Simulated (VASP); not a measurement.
# Si2BiTe5 (I4/mmm) in VASP: relaxation of cell and atoms with PBE

Aim: the relaxation of cell and atoms of Si2BiTe5 with PBE.

Program: VASP 6.6.1. These are calculated values, not measurements. Logs are shortened: lines on timing, memory, paths and dates and some standing lists are left out, and cuts for length are marked.

### 1 The cell of the first run

The structure is tetragonal, space group I4/mmm (No. 139). Conventional cell: a = 7.467 Å, b = 7.467 Å, c = 9.969 Å, α = 90.00°, β = 90.00°, γ = 90.00°. Si (site symmetry mmm) has 10 Te at 3.63 to 3.73 Å and 2 Bi at 3.73 Å and 2 Si at 4.98 Å within 5.0 Å. Within 5.0 Å of Bi (site symmetry 4/mmm) lie 10 Te at 3.63 to 4.98 Å and 4 Si at 3.73 Å. Within 5.0 Å of Te (site symmetry 2/m) lie 4 Si at 3.63 Å and 2 Bi at 3.63 Å and 8 Te at 3.63 to 4.98 Å. Within 5.0 Å of Te (site symmetry 4/mmm) lie 8 Te at 3.63 Å and 4 Si at 3.73 Å and 2 Bi at 4.98 Å.

The cell was generated, and may not be a known phase.

### 2 Relaxation of cell and atoms, PBE

INCAR reads:

```
SYSTEM = Si2BiTe5
  PREC = Accurate
  ENCUT = 500
  EDIFF = 1E-7
  ISMEAR = 0
  SIGMA = 0.2
  LREAL = .False.
  LASPH = .True.
  NELM = 120
  ALGO = Normal
  ISIF = 3
  LWAVE = .False.
  LCHARG = .False.
  GGA = PE
  IBRION = 2
  NSW = 36
  EDIFFG = -0.08
  GGA_COMPAT = .False.
  NELMIN = 4
```

KPOINTS reads:

```
Automatic mesh
0
Gamma
  3 3 3
  0 0 0
```

POSCAR reads:

```
Si2BiTe5
1.0
   -3.7336908000      3.7336908000      4.9847410400
    3.7336908000     -3.7336908000      4.9847410400
    3.7336908000      3.7336908000     -4.9847410400
Si Bi Te
2 1 5
Direct
    0.5000000000      0.0000000000      0.5000000000
    0.0000000000      0.5000000000      0.5000000000
    0.0000000000      0.0000000000      0.0000000000
    0.5000000000      0.5000000000      0.5000000000
    0.0000000000      0.0000000000      0.5000000000
    0.5000000000      0.0000000000      0.0000000000
    0.0000000000      0.5000000000      0.0000000000
    0.5000000000      0.5000000000      0.0000000000
```

Potentials or basis: VASP PAW PBE potentials, release 64 (Si, Bi_d, Te).

Launch:

```sh
> cat potpaw_PBE.64/Si/POTCAR potpaw_PBE.64/Bi_d/POTCAR potpaw_PBE.64/Te/POTCAR > POTCAR
> mpirun -np 1 vasp_std > vasp.out
```

OUTCAR:

```text
SYSTEM = Si2BiTe5
   PREC = Accurate
   ENCUT = 500
   EDIFF = 1E-7
   ISMEAR = 0
   LREAL = .False.
   LASPH = .True.
   NELM = 120
   ISIF = 3
   GGA = PE
   IBRION = 2
   NSW = 36
   EDIFFG = -0.08
   NELMIN = 4

 ion  position               nearest neighbor table
   1  0.500  0.000  0.500-
   2  0.000  0.500  0.500-
   3  0.000  0.000  0.000-   4 3.63   5 3.63   6 3.63   7 3.63   5 3.63   7 3.63   6 3.63   4 3.63

   4  0.500  0.500  0.500-   3 3.63   8 3.63   8 3.63   3 3.63
   5  0.000  0.000  0.500-   3 3.63   8 3.63   3 3.63   8 3.63
   6  0.500  0.000  0.000-   3 3.63   8 3.63   8 3.63   3 3.63
   7  0.000  0.500  0.000-   3 3.63   8 3.63   3 3.63   8 3.63
   8  0.500  0.500  0.000-   4 3.63   5 3.63   6 3.63   7 3.63   4 3.63   6 3.63   7 3.63   5 3.63

  LATTYP: Found a body centered tetragonal cell.
 ALAT       =     7.4673816000
 C/A-ratio  =     1.3350706598

  Lattice vectors:

 A1 = (  -3.7336908000,   3.7336908000,   4.9847410400)
 A2 = (   3.7336908000,  -3.7336908000,   4.9847410400)
 A3 = (   3.7336908000,   3.7336908000,  -4.9847410400)

Analysis of symmetry for initial positions (statically):
=====================================================================
 Subroutine PRICEL returns:
 Original cell was already a primitive cell.

 Routine SETGRP: Setting up the symmetry group for a
 body centered tetragonal supercell.

 Subroutine GETGRP returns: Found 16 space group operations
 (whereof 16 operations were pure point group operations)
 out of a pool of 16 trial point group operations.

The static configuration has the point symmetry D_4h.

Analysis of symmetry for dynamics (positions and initial velocities):
=====================================================================
 Subroutine PRICEL returns:
 Original cell was already a primitive cell.

 Routine SETGRP: Setting up the symmetry group for a
 body centered tetragonal supercell.

 Subroutine GETGRP returns: Found 16 space group operations
 (whereof 16 operations were pure point group operations)
 out of a pool of 16 trial point group operations.

The dynamic configuration has the point symmetry D_4h.

 Subroutine INISYM returns: Found 16 space group operations
 (whereof 16 operations are pure point group operations),
 and found     1 'primitive' translations

----------------------------------------------------------------------------------------

                                     Primitive cell

  volume of cell :     277.9581

  direct lattice vectors                    reciprocal lattice vectors
    -3.733690800  3.733690800  4.984741040     0.000000000  0.133915749  0.100306113
[... 55 lines left out ...]
  0.000000  0.000000  0.000000      1.000000
  0.333333  0.000000  0.000000      8.000000
  0.333333  0.333333  0.000000      8.000000
 -0.333333  0.333333  0.000000      4.000000
 -0.333333  0.333333  0.333333      4.000000
 -0.333333 -0.333333  0.333333      2.000000
   k-points           NKPTS =      6   k-points in BZ     NKDIM =      6   number of bands    NBANDS=     31
   number of dos      NEDOS =    301   number of ions     NIONS =      8
   total plane-waves  NPLWV = 157464
   dimension x,y,z NGX =    54 NGY =   54 NGZ =   54
   dimension x,y,z NGXF=   108 NGYF=  108 NGZF=  108
   ions per type =               2   1   5
   NGX,Y,Z   is equivalent  to a cutoff of  12.36, 12.36, 12.36 a.u.
   NGXF,Y,Z  is equivalent  to a cutoff of  24.73, 24.73, 24.73 a.u.
 SYSTEM =  Si2BiTe5
   PREC   = accura    normal or accurate (medium, high low for compatibility)
   ISTART =      0    job   : 0-new  1-cont  2-samecut
   ICHARG =      2    charge: 1-file 2-atom 10-const
   ISPIN  =      1    spin polarized calculation?
   LNONCOLLINEAR =      F non collinear calculations
   LSORBIT =      F    spin-orbit coupling
   LASPH  =      T    aspherical Exc in radial PAW
   ENCUT  =  500.0 eV  36.75 Ry    6.06 a.u.  13.24 13.24 13.24*2*pi/ulx,y,z
   NELM   =    120;   NELMIN=  4; NELMDL= -5     # of ELM steps
   EDIFF  = 0.1E-06   stopping-criterion for ELM
   LREAL  =      F    real-space projection
   EDIFFG = -.8E-01   stopping-criterion for IOM
   NSW    =     36    number of steps for IOM
   IBRION =      2    ionic relax: 0-MD 1-quasi-New 2-CG
   NFREE  =      1    steps in history (QN), initial steepest desc. (CG)
   ISIF   =      3    stress and relaxation
   ISYM   =      2    0-nonsym 1-usesym 2-fastsym
   POTIM  = 0.5000    time-step for ionic-motion
   TEBEG  =    0.0;   TEEND  =   0.0 temperature during run
   PSTRESS=    0.0 pullay stress
   NELECT =      53.0000    total number of electrons
   NUPDOWN=      -1.0000    fix difference up-down
   EMIN   =  10.00;   EMAX   =-10.00  energy-range for DOS
   EFERMI =   0.00;   METHOD = LEGACY
   ISMEAR =     0;   SIGMA  =   0.20  broadening in eV -4-tet -1-fermi 0-gaus
   EFERMI_NEDOS =   21; number of points for ismear=-14 and -15
   IALGO  =     38    algorithm
   IMIX   =      4    mixing-type and parameters
     AMIX     =   0.40;   BMIX     =  1.00
     AMIX_MAG =   1.60;   BMIX_MAG =  1.00
  volume/ion in A,a.u.               =      34.74       234.47
  Fermi-wavevector in a.u.,A,eV,Ry     =   0.942266  1.780625 12.080149  0.887866
  Thomas-Fermi vector in A             =   2.069859
   LORBIT       =      0    0 simple, 1 ext, 2 COOP (PROOUT), +10 PAW based schemes
   GGA     = PE    functional components
   LHFCALC =     F    Hartree Fock is set to
   AEXX    =    0.0000 exact exchange contribution
   IVDW    =     0    specifies the selected vdW correction
   LEPSILON=     F    determine dielectric tensor
   LRPA    =     F    only Hartree local field effects (RPA)
 conjugate gradient relaxation of ions
 non-spin polarized calculation
 Gauss-broadening in eV      SIGMA  =   0.20
  energy-cutoff  :      500.00
  volume of cell :      277.96
 maximum number of plane-waves:      7071
 NGX is ok and might be reduce to    54

--------------------------------------- Ionic step        1  -------------------------------------------

 number of electron      52.9999997 magnetization

 Free energy of the ion-electron system (eV)
  ---------------------------------------------------
  ext. energy  EPLUGINS =         0.00000000
  ---------------------------------------------------
  free energy    TOTEN  =       -24.13474921 eV

  energy without entropy =      -23.95855466  energy(sigma->0) =      -24.04665194

 E-fermi :   4.7758     XC(G=0):  -8.9584

 val. band max:        4.7610268583   @ k =   0.3333   0.3333   0.0000
 cond. band min:       4.8666318737   @ k =  -0.3333   0.3333   0.3333
 fundamental gap:      0.1056050154
 Fermi energy:         4.7758014227
[... 748 lines left out ...]
--------------------------------------- Ionic step        9  -------------------------------------------

 number of electron      53.0000001 magnetization

 Free energy of the ion-electron system (eV)
  ---------------------------------------------------
  ext. energy  EPLUGINS =         0.00000000
  ---------------------------------------------------
  free energy    TOTEN  =       -27.44588466 eV

  energy without entropy =      -27.33443361  energy(sigma->0) =      -27.39015913

 E-fermi :   7.6849     XC(G=0): -10.1567

 val. band max:        7.6796374388   @ k =   0.3333   0.0000   0.0000
 cond. band min:       7.7665115531   @ k =  -0.3333   0.3333   0.3333
 fundamental gap:      0.0868741143
 Fermi energy:         7.6849397062
[... 237 lines left out ...]
  FREE ENERGIE OF THE ION-ELECTRON SYSTEM (eV)
  ---------------------------------------------------
  free  energy   TOTEN  =       -27.4458846578 eV

  energy  without entropy=      -27.3344336106  energy(sigma->0) =      -27.39015913

 reached required accuracy - stopping structural energy minimisation
```

Wall time 13 min (1 thread of Intel Xeon 8259CL, shared host); peak memory 0.46 GiB.

Results:

```yaml
Free_energy: -27.4459 eV
Relaxed_volume: 26.22 Å³/atom
Relaxed_cell: a = 6.483 Å, b = 6.483 Å, c = 6.483 Å, α = 108.98°, β = 108.98°, γ = 110.45°
Space_group_after_relaxing_to_0.1_Å: I4/mmm (No. 139)
Energy_gained_by_relaxing: 413.9 meV/atom
Ionic_steps: 9
Pressure_after_relaxing: -0.2 GPa
Band_gap_on_the_k_mesh: zero (an odd number of electrons rules out a gap without spin polarisation)
```

Stress tensor (GPa, compression positive):
```
-0.05  0.00  0.00
 0.00 -0.05  0.00
 0.00  0.00 -0.41
```

The path:
```
step  energy change (eV)  largest force (eV/Å)  pressure (GPa)  volume (Å³)
   1              0.0000                0.0000           -7.77       277.96
   2             -2.1665                0.0000           -0.92       215.48
   3             -2.1877                0.0000            0.25       210.68
   4             -2.3711                0.0000            0.27       209.94
   5             -3.0890                0.0000            0.71       206.46
   6             -2.5491                0.0000            5.93       193.37
   7             -3.2685                0.0000            2.06       202.43
   8             -3.2503                0.0000           -2.29       218.23
   9             -3.3111                0.0000           -0.17       209.74
```

Final structure:
```
Si Bi Te
1.0
    -3.76575    3.76575    3.69761
     3.76575   -3.76575    3.69761
     3.76575    3.76575   -3.69761
Si Bi Te
2 1 5
Direct
  0.50000 0.00000 0.50000
  0.00000 0.50000 0.50000
  0.00000 0.00000 0.00000
  0.50000 0.50000 0.50000
  0.00000 0.00000 0.50000
  0.50000 0.00000 0.00000
  0.00000 0.50000 0.00000
  0.50000 0.50000 0.00000
```

Caveat: the volume moved by over 15 % at a fixed basis, so the end points are rough; spin-orbit coupling is left out, which moves the levels of the heavy elements; an odd number of electrons without spin polarisation forces a metal; a magnetic or distorted state may lie lower.

The gap in the log of VASP goes by the Fermi energy; the results here count the filled bands.